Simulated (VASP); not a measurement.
PbS2, 3 atoms in the cell. Symmetry: Fm-3m, No. 225, cubic system. The conventional cell has a = 6.250 Å, b = 6.250 Å, c = 6.250 Å, α = 90.00°, β = 90.00°, γ = 90.00°. Within 3.6 Å of Pb (site symmetry m-3m) lie 8 S at 2.71 Å. S (site symmetry -43m) has 4 Pb at 2.71 Å and 6 S at 3.13 Å within 3.6 Å. 

| Item | Value |
| --- | --- |
| Program | VASP 6.6.1 |
| Task | single point |
| Functional | PBE |
| Potentials or basis | VASP PAW PBE potentials, release 64 (Pb_d, S) |
| Cutoff | 500 eV |
| k mesh | 10 × 10 × 10 |
| Occupations | gaussian, width 0.05 eV |
| Spin | no spin polarisation |
| Dipole correction | no |
| Further INCAR settings | ALGO = Normal; EDIFF = 1e-06; NBANDS = 20 |

Potentials or basis: VASP PAW PBE potentials, release 64 (Pb_d, S).

Launch:

```console
$ cat potpaw_PBE.64/Pb_d/POTCAR potpaw_PBE.64/S/POTCAR > POTCAR
$ mpirun -np 1 vasp_std > vasp.out
```

Hardware: 1 thread of Intel Xeon 8259CL, on a shared host.

How long does it take, and how much memory?

Run time: 68 s on 1 thread of Intel Xeon 8259CL, on a shared host, peak memory 0.2 GiB. Counts: scf iterations 12, k points 47.
